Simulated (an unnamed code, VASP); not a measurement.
## B: VASP beside the unnamed code

```xyz
4
Lattice="2.1006 0.0000 0.0000 -1.0503 1.8192 0.0000 0.0000 0.0000 6.8605" Properties=species:S:1:pos:R:3 pbc="T T T"
B     0.0000    0.0000    0.0000
B     0.0000    0.0000    3.4303
B     0.0000    1.2128    1.7151
B     1.0503    0.6064    5.1454
```

Alike in both runs: task relaxation of cell and atoms; functional RPBE; k mesh 17 × 17 × 5; occupations fermi-dirac, width 0.1 eV; no spin polarisation.

|  | VASP | unnamed code |
| --- | --- | --- |
| version | VASP 6.6.1 | unnamed code |
| potentials or method | VASP PAW PBE potentials, release 64 (B), cutoff 600 eV | plane waves (420 eV) with PAW, scalar-relativistic |
| valence electrons in the cell | 12 | 12 |

The unnamed code gave:

```
relaxed volume (Å³/atom)                                     : 13.73
relaxed cell length with the largest relative difference (Å) : 21.317
```

Q: Estimate VASP's values.

A: Relaxed volume (Å³/atom): 7.99; relaxed cell length with the largest relative difference (Å): 12.430.

VASP's potentials were made for PBE, not for RPBE. One of these differences is far larger than is usual between the two programs; its cause wasn't traced.

Noted on VASP's run: the volume moved by over 15 %.

Time and hardware:

|  | VASP | unnamed code |
| --- | --- | --- |
| wall time | not given | 95 s |
| run on | 1 core | 2 threads |
| processor | Intel Xeon Platinum 8175M (Skylake/Cascade Lake) | Arm Neoverse N1 |
| launch command | `mpirun -np 1 vasp_std > vasp.out` | `dft run input.yaml --threads 2 --pin off --max-ram 5120MiB --backend cpu --events-out ev --progress --plain --runs-dir out` |

Each time is that of a single run on a shared host, so it is rough. The unnamed code's time covers its whole relaxation, of 61 steps. The unnamed code was a development build.
